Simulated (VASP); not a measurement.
# GaN in VASP: single point with PBE+D3(BJ)

Aim: the single point of GaN with PBE+D3(BJ).

All numbers are computed with VASP 6.6.1; they aren't measurements. Logs are shortened: lines on timing, memory, paths and dates and some standing lists are left out, and cuts for length are marked.

**1. The cell of the first run**

The cell holds a slab with vacuum, 2 atoms: a = 3.207 Å, b = 3.207 Å, c = 21.982 Å, α = 90.00°, β = 90.00°, γ = 120.00°.

**2. Single point, PBE+D3(BJ)**

INCAR reads:

```
SYSTEM = GaN
PREC = Accurate ; ENCUT = 520
EDIFF = 1E-6 ; ISMEAR = 0
SIGMA = 0.04 ; LREAL = .FALSE.
LASPH = .TRUE. ; NELM = 120
ALGO = Normal ; ISIF = 2
LWAVE = .FALSE. ; LCHARG = .FALSE.
LDIPOL = .TRUE. ; IDIPOL = 3
DIPOL = 0.5 0.5 0.700 ; GGA = PE
IVDW = 12 ; NBANDS = 16
GGA_COMPAT = .FALSE. ; NELMDL = -8
```

KPOINTS reads:

```
Automatic mesh
0
G
  12 12 1
  0 0 0
```

POSCAR reads:

```
GaN
1.0
    3.2065011620      0.0000000000      0.0000000000
   -1.6032505810      2.7769114635      0.0000000000
    0.0000000000      0.0000000000     21.9819938523
Ga N
1 1
Direct
    0.3333333333      0.6666666667      0.6987623675
    1.0000000000      0.0000000000      0.7013023128
```

Potentials or basis: VASP PAW PBE potentials, release 64 (Ga_d, N).

The run is started by

```bash
> cat potpaw_PBE.64/Ga_d/POTCAR potpaw_PBE.64/N/POTCAR > POTCAR
> mpirun -np 1 vasp_std > vasp.out
```

OUTCAR:

```text
SYSTEM = GaN
   PREC = Accurate
   ENCUT = 520
   EDIFF = 1E-6
   ISMEAR = 0
   LREAL = .FALSE.
   LASPH = .TRUE.
   NELM = 120
   ISIF = 2
   GGA = PE
   IVDW = 12
   NELMDL = -8
 IVDW          = 12

 ion  position               nearest neighbor table
   1  0.333  0.667  0.699-   2 1.85   2 1.85   2 1.85
   2  0.000  0.000  0.701-   1 1.85   1 1.85   1 1.85

  LATTYP: Found a hexagonal cell.
 ALAT       =     3.2065011620
 C/A-ratio  =     6.8554454659

  Lattice vectors:

 A1 = (   3.2065011620,   0.0000000000,   0.0000000000)
 A2 = (  -1.6032505810,   2.7769114635,   0.0000000000)
 A3 = (   0.0000000000,   0.0000000000,  21.9819938523)

Analysis of symmetry for initial positions (statically):
=====================================================================
 Subroutine PRICEL returns:
 Original cell was already a primitive cell.

 Routine SETGRP: Setting up the symmetry group for a
 hexagonal supercell.

 Subroutine GETGRP returns: Found  6 space group operations
 (whereof  6 operations were pure point group operations)
 out of a pool of 24 trial point group operations.

The static configuration has the point symmetry C_3v.

Analysis of symmetry for dynamics (positions and initial velocities):
=====================================================================
 Subroutine PRICEL returns:
 Original cell was already a primitive cell.

 Routine SETGRP: Setting up the symmetry group for a
 hexagonal supercell.

 Subroutine GETGRP returns: Found  6 space group operations
 (whereof  6 operations were pure point group operations)
 out of a pool of 24 trial point group operations.

The dynamic configuration has the point symmetry C_3v.

 Subroutine INISYM returns: Found  6 space group operations
 (whereof  6 operations are pure point group operations),
 and found     1 'primitive' translations

----------------------------------------------------------------------------------------

                                     Primitive cell

  volume of cell :     195.7314

  direct lattice vectors                    reciprocal lattice vectors
     3.206501162  0.000000000  0.000000000     0.311866408  0.180056155  0.000000000
    -1.603250581  2.776911463  0.000000000     0.000000000  0.360112309  0.000000000
     0.000000000  0.000000000 21.981993852     0.000000000  0.000000000  0.045491779

  length of vectors
     3.206501162  3.206501162 21.981993852     0.360112309  0.360112309  0.045491779

  position of ions in fractional coordinates (direct lattice)
[... 73 lines left out ...]
   EDIFF  = 0.1E-05   stopping-criterion for ELM
   LREAL  =      F    real-space projection
[... 7 lines left out ...]
   TEBEG  =    0.0;   TEEND  =   0.0 temperature during run
   PSTRESS=    0.0 pullay stress
   NELECT =      18.0000    total number of electrons
   NUPDOWN=      -1.0000    fix difference up-down
   EMIN   =  10.00;   EMAX   =-10.00  energy-range for DOS
   EFERMI =   0.00;   METHOD = LEGACY
   ISMEAR =     0;   SIGMA  =   0.04  broadening in eV -4-tet -1-fermi 0-gaus
   EFERMI_NEDOS =   21; number of points for ismear=-14 and -15
   IALGO  =     38    algorithm
   IMIX   =      4    mixing-type and parameters
     AMIX     =   0.40;   BMIX     =  1.00
     AMIX_MAG =   1.60;   BMIX_MAG =  1.00
  volume/ion in A,a.u.               =      97.87       660.43
  Fermi-wavevector in a.u.,A,eV,Ry     =   0.738945  1.396404  7.429323  0.546040
  Thomas-Fermi vector in A             =   1.832989
   LORBIT       =      0    0 simple, 1 ext, 2 COOP (PROOUT), +10 PAW based schemes
   GGA     = PE    functional components
   LHFCALC =     F    Hartree Fock is set to
   AEXX    =    0.0000 exact exchange contribution
   IVDW    =    12    specifies the selected vdW correction
   LEPSILON=     F    determine dielectric tensor
   LRPA    =     F    only Hartree local field effects (RPA)
 non-spin polarized calculation
 Gauss-broadening in eV      SIGMA  =   0.04
  energy-cutoff  :      520.00
  volume of cell :      195.73
 maximum number of plane-waves:      5316
 NGX is ok and might be reduce to    24
   NGX = 11   NGY = 11   NGZ = 81

 dipolmoment           0.000000      0.000000     -0.000000 electrons x Angstroem

 number of electron      17.9999989 magnetization

 dipolmoment           0.000000      0.000000      0.016278 electrons x Angstroem

 Free energy of the ion-electron system (eV)
  ---------------------------------------------------
  ext. energy  EPLUGINS =         0.00000000
  ---------------------------------------------------
  free energy    TOTEN  =       -11.44908168 eV

  energy without entropy =      -11.44908168  energy(sigma->0) =      -11.44908168

 E-fermi :  -3.8628     XC(G=0):  -2.0038

 val. band max:       -4.1058228580   @ k =   0.3333   0.3333   0.0000
 cond. band min:      -1.9252225825   @ k =   0.0000   0.0000   0.0000
 fundamental gap:      2.1806002755
 Fermi energy:        -3.8627872994

 k-point     1 :       0.0000    0.0000    0.0000
  band No.  band energies     occupation
      1     -19.3803      2.00000
      2     -17.4595      2.00000
      3     -17.4595      2.00000
      4     -17.2171      2.00000
      5     -17.2171      2.00000
      6     -16.5513      2.00000
[... 338 lines left out ...]
      3     -17.3209      2.00000
      4     -17.2722      2.00000
      5     -17.1548      2.00000
      6     -15.0050      2.00000
[... 8 lines left out ...]
     15       7.0941      0.00000
     16       7.3327      0.00000

------------------------ aborting loop because EDIFF is reached ----------------------------------------

 vacuum level on the upper side and lower side of the slab       (xc-potential included)         0.150        -0.173

 Edisp (eV)   -0.17712

 E8    (eV) :    -0.0752

  FORCE on cell =-STRESS in cart. coord.  units (eV):
  Direction    XX          YY          ZZ          XY          YZ          ZX
  --------------------------------------------------------------------------------------
  -------------------------------------------------------------------------------------
  Total      -0.06586    -0.06586    -0.02496    -0.00000     0.00000     0.00000
  in kB      -0.53912    -0.53912    -0.20428    -0.00000     0.00000     0.00000
  external pressure =       -0.43 kB  Pullay stress =        0.00 kB

 VOLUME and BASIS-vectors are now :
 -----------------------------------------------------------------------------
  energy-cutoff  :      520.00
  volume of cell :      195.73
      direct lattice vectors                 reciprocal lattice vectors
     3.206501162  0.000000000  0.000000000     0.311866408  0.180056155  0.000000000
    -1.603250581  2.776911463  0.000000000     0.000000000  0.360112309  0.000000000
     0.000000000  0.000000000 21.981993852     0.000000000  0.000000000  0.045491779

 POSITION                                       TOTAL-FORCE (eV/Angst)
 -----------------------------------------------------------------------------------
     -0.00000      1.85127     15.36019         0.000000     -0.000000      0.194556
      0.00000      0.00000     15.41602        -0.000000      0.000000     -0.194556
 -----------------------------------------------------------------------------------
    total drift:                               -0.000004      0.000004     -0.002192

  FREE ENERGIE OF THE ION-ELECTRON SYSTEM (eV)
  ---------------------------------------------------
  free  energy   TOTEN  =       -11.6262027069 eV

  energy  without entropy=      -11.6262027069  energy(sigma->0) =      -11.62620271

 vacuum level on the upper side and lower side of the slab         1.351         1.020
```

OSZICAR:

```text
N       E                     dE             d eps       ncg     rms          rms(c)
DAV:   1     0.117162499672E+03    0.11716E+03   -0.78159E+03   624   0.943E+02
DAV:   2     0.592942627633E+01   -0.11123E+03   -0.10104E+03   752   0.221E+02
DAV:   3    -0.134312725762E+02   -0.19361E+02   -0.19144E+02   712   0.879E+01
[... 20 lines left out ...]
DAV:  24    -0.114490755813E+02    0.13560E-05   -0.47473E-05   816   0.759E-02    0.753E-03
DAV:  25    -0.114490787316E+02   -0.31503E-05   -0.77080E-06   744   0.256E-02    0.281E-03
DAV:  26    -0.114490800331E+02   -0.13015E-05   -0.50305E-07   560   0.689E-03    0.159E-03
DAV:  27    -0.114490813950E+02   -0.13619E-05   -0.64487E-07   552   0.105E-02    0.314E-03
DAV:  28    -0.114490816775E+02   -0.28247E-06   -0.21861E-07   544   0.471E-03
   1 F= -.11626203E+02 E0= -.11626203E+02  d E =-.290772E-19
```

Wall time 3.7 min (1 thread of Intel Xeon 8481C, shared host); peak memory 0.31 GiB.

What came out:

| Quantity | Value |
| --- | --- |
| Free energy | -11.6262 eV |
| Largest force | 0.195 eV/Å |
| Band gap on the k mesh | 2.18 eV (least direct gap 2.47 eV) |
| Dispersion energy per atom | -0.089 eV |

Forces in eV/Å, atoms in the order of the input:
```
Ga   0.000  0.000  0.195
N    0.000  0.000 -0.195
```
